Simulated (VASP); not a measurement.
# FrI (Fm-3m) in VASP: notebook

Runs on FrI. Level: PBE. Tasks: single point.

Program: VASP 6.6.1. These are calculated values, not measurements. Logs are shortened: lines on timing, memory, paths and dates and some standing lists are left out, and cuts for length are marked.

## (1) The cell of the first run

Symmetry: Fm-3m, No. 225, cubic system. Conventional cell: a = 8.000 Å, b = 8.000 Å, c = 8.000 Å, α = 90.00°, β = 90.00°, γ = 90.00°. Fr (site symmetry m-3m) has 6 I at 4.00 Å within 5.3 Å. I (site symmetry m-3m) has 6 Fr at 4.00 Å within 5.3 Å.

## (2) Single point, PBE (64.00 Å³/atom)

Contents of INCAR:

```
PREC     = Accurate       # precision mode
ENCUT    = 500            # plane-wave cutoff, eV
EDIFF    = 1E-6           # SCF threshold, eV
ISMEAR   = 0              # smearing method
SIGMA    = 0.05           # smearing width, eV
LREAL    = False          # projectors in reciprocal space
LASPH    = True           # aspherical terms in the spheres
NELM     = 120            # most SCF steps
ALGO     = Normal         # electronic algorithm
ISIF     = 2              # what is computed and relaxed
LWAVE    = False          # write WAVECAR
LCHARG   = False          # write CHGCAR
GGA      = PE             # functional
NBANDS   = 15             # bands
GGA_COMPAT= False
```

Contents of KPOINTS:

```
regular mesh
0
Gamma
  4 4 4
```

Contents of POSCAR:

```
FrI
1.0
    0.0000000000      4.0000688229      4.0000688229
    4.0000688229      0.0000000000      4.0000688229
    4.0000688229      4.0000688229      0.0000000000
Fr I
1 1
Direct
    0.5000000000      0.5000000000      0.5000000000
    0.0000000000      0.0000000000      0.0000000000
```

Potentials or basis: VASP PAW PBE potentials, release 64 (Fr_sv, I).

Run with:

```bash
> cat potpaw_PBE.64/Fr_sv/POTCAR potpaw_PBE.64/I/POTCAR > POTCAR
> mpirun -np 1 vasp_std > vasp.out
```

OUTCAR:

```text
PREC = Accurate
   ENCUT = 500
   EDIFF = 1E-6
   ISMEAR = 0
   LREAL = False
   LASPH = True
   NELM = 120
   ISIF = 2
   GGA = PE

 ion  position               nearest neighbor table
   1  0.500  0.500  0.500-
   2  0.000  0.000  0.000-

  LATTYP: Found a face centered cubic cell.
 ALAT       =     8.0001376458

  Lattice vectors:

 A1 = (   0.0000000000,   4.0000688229,   4.0000688229)
 A2 = (   4.0000688229,   0.0000000000,   4.0000688229)
 A3 = (   4.0000688229,   4.0000688229,   0.0000000000)

Analysis of symmetry for initial positions (statically):
=====================================================================
 Subroutine PRICEL returns:
 Original cell was already a primitive cell.

 Routine SETGRP: Setting up the symmetry group for a
 face centered cubic supercell.

 Subroutine GETGRP returns: Found 48 space group operations
 (whereof 48 operations were pure point group operations)
 out of a pool of 48 trial point group operations.

The static configuration has the point symmetry O_h .

Analysis of symmetry for dynamics (positions and initial velocities):
=====================================================================
 Subroutine PRICEL returns:
 Original cell was already a primitive cell.

 Routine SETGRP: Setting up the symmetry group for a
 face centered cubic supercell.

 Subroutine GETGRP returns: Found 48 space group operations
 (whereof 48 operations were pure point group operations)
 out of a pool of 48 trial point group operations.

The dynamic configuration has the point symmetry O_h .

 Subroutine INISYM returns: Found 48 space group operations
 (whereof 48 operations are pure point group operations),
 and found     1 'primitive' translations

----------------------------------------------------------------------------------------

                                     Primitive cell

  volume of cell :     128.0066

  direct lattice vectors                    reciprocal lattice vectors
     0.000000000  4.000068823  4.000068823    -0.124997849  0.124997849  0.124997849
     4.000068823  0.000000000  4.000068823     0.124997849 -0.124997849  0.124997849
     4.000068823  4.000068823  0.000000000     0.124997849  0.124997849 -0.124997849

  length of vectors
     5.656951580  5.656951580  5.656951580     0.216502626  0.216502626  0.216502626
[... 70 lines left out ...]
   ISIF   =      2    stress and relaxation
   ISYM   =      2    0-nonsym 1-usesym 2-fastsym
   POTIM  = 0.5000    time-step for ionic-motion
   TEBEG  =    0.0;   TEEND  =   0.0 temperature during run
   PSTRESS=    0.0 pullay stress
   NELECT =      16.0000    total number of electrons
   NUPDOWN=      -1.0000    fix difference up-down
   EMIN   =  10.00;   EMAX   =-10.00  energy-range for DOS
   EFERMI =   0.00;   METHOD = LEGACY
   ISMEAR =     0;   SIGMA  =   0.05  broadening in eV -4-tet -1-fermi 0-gaus
   EFERMI_NEDOS =   21; number of points for ismear=-14 and -15
   IALGO  =     38    algorithm
   IMIX   =      4    mixing-type and parameters
     AMIX     =   0.40;   BMIX     =  1.00
     AMIX_MAG =   1.60;   BMIX_MAG =  1.00
  volume/ion in A,a.u.               =      64.00       431.92
  Fermi-wavevector in a.u.,A,eV,Ry     =   0.818535  1.546807  9.115902  0.670000
  Thomas-Fermi vector in A             =   1.929179
   LORBIT       =      0    0 simple, 1 ext, 2 COOP (PROOUT), +10 PAW based schemes
   GGA     = PE    functional components
   LHFCALC =     F    Hartree Fock is set to
   AEXX    =    0.0000 exact exchange contribution
   IVDW    =     0    specifies the selected vdW correction
   LEPSILON=     F    determine dielectric tensor
   LRPA    =     F    only Hartree local field effects (RPA)
 non-spin polarized calculation
 Gauss-broadening in eV      SIGMA  =   0.05
  energy-cutoff  :      500.00
  volume of cell :      128.01
 maximum number of plane-waves:      3287
 NGX is ok and might be reduce to    42
   NGX = 21   NGY = 21   NGZ = 21

 number of electron      16.0000001 magnetization

 Free energy of the ion-electron system (eV)
  ---------------------------------------------------
  ext. energy  EPLUGINS =         0.00000000
  ---------------------------------------------------
  free energy    TOTEN  =        -5.26169332 eV

  energy without entropy =       -5.26169332  energy(sigma->0) =       -5.26169332

 E-fermi :  -0.4905     XC(G=0):  -6.6396

 val. band max:       -0.7513016236   @ k =   0.0000   0.0000   0.0000
 cond. band min:       2.7711071841   @ k =   0.0000   0.0000   0.0000
 fundamental gap:      3.5224088077
 Fermi energy:        -0.4905357525

 k-point     1 :       0.0000    0.0000    0.0000
  band No.  band energies     occupation
      1     -22.7024      2.00000
      2     -10.9049      2.00000
      3      -6.4698      2.00000
      4      -6.4698      2.00000
      5      -6.4698      2.00000
      6      -0.7513      2.00000
      7      -0.7513      2.00000
      8      -0.7513      2.00000
      9       2.7711      0.00000
     10       5.0030      0.00000
     11       5.0030      0.00000
     12       5.0030      0.00000
     13       5.6290      0.00000
     14       5.6290      0.00000
[... 113 lines left out ...]
      2     -10.8895      2.00000
      3      -6.6142      2.00000
      4      -6.6142      2.00000
      5      -6.4620      2.00000
      6      -1.1540      2.00000
      7      -0.8693      2.00000
      8      -0.8693      2.00000
      9       4.9680      0.00000
     10       4.9680      0.00000
     11       5.4939      0.00000
     12       6.0930      0.00000
     13       7.9890      0.00000
     14       8.0240      0.00000
     15       8.2881      0.00000

------------------------ aborting loop because EDIFF is reached ----------------------------------------

  FORCE on cell =-STRESS in cart. coord.  units (eV):
  Direction    XX          YY          ZZ          XY          YZ          ZX
  --------------------------------------------------------------------------------------
  -------------------------------------------------------------------------------------
  Total        0.0009269      0.0009269      0.0009269     -0.0000000     -0.0000000      0.0000000
  in kB        0.0116016      0.0116016      0.0116016     -0.0000000     -0.0000000      0.0000000
  external PRESSURE =       0.0116016 kB  Pullay stress =       0.0000000 kB

 VOLUME and BASIS-vectors are now :
 -----------------------------------------------------------------------------
  energy-cutoff  :      500.00
  volume of cell :      128.01
      direct lattice vectors                 reciprocal lattice vectors
     0.000000000  4.000068823  4.000068823    -0.124997849  0.124997849  0.124997849
     4.000068823  0.000000000  4.000068823     0.124997849 -0.124997849  0.124997849
     4.000068823  4.000068823  0.000000000     0.124997849  0.124997849 -0.124997849

 POSITION                                       TOTAL-FORCE (eV/Angst)
 -----------------------------------------------------------------------------------
      4.00007      4.00007      4.00007         0.000000      0.000000      0.000000
      0.00000      0.00000      0.00000        -0.000000     -0.000000      0.000000
 -----------------------------------------------------------------------------------
    total drift:                               -0.000000     -0.000000     -0.000000

  FREE ENERGIE OF THE ION-ELECTRON SYSTEM (eV)
  ---------------------------------------------------
  free  energy   TOTEN  =        -5.2616933225 eV

  energy  without entropy=       -5.2616933225  energy(sigma->0) =       -5.26169332
```

stdout:

```text
POSCAR found type information on POSCAR FrI
 POSCAR found :  2 types and       2 ions
 scaLAPACK will be used
 LDA part: xc-table for (Slater+PW92), standard interpolation
 POSCAR, INCAR and KPOINTS ok, starting setup
 FFT: planning ... GRIDC
 FFT: planning ... GRID_SOFT
 FFT: planning ... GRID
 WAVECAR not read
 entering main loop
```

It took 28 s on 1 thread of Intel Xeon 8259CL, shared host; peak memory 0.26 GiB.

What came out:

```yaml
Free_energy: -5.2617 eV
Pressure: 0.0 GPa
Band_gap_on_the_k_mesh: 3.52 eV
```

Caveat: spin-orbit coupling is left out, which moves the levels of the heavy elements.

(Continued in part 2 of 3.)
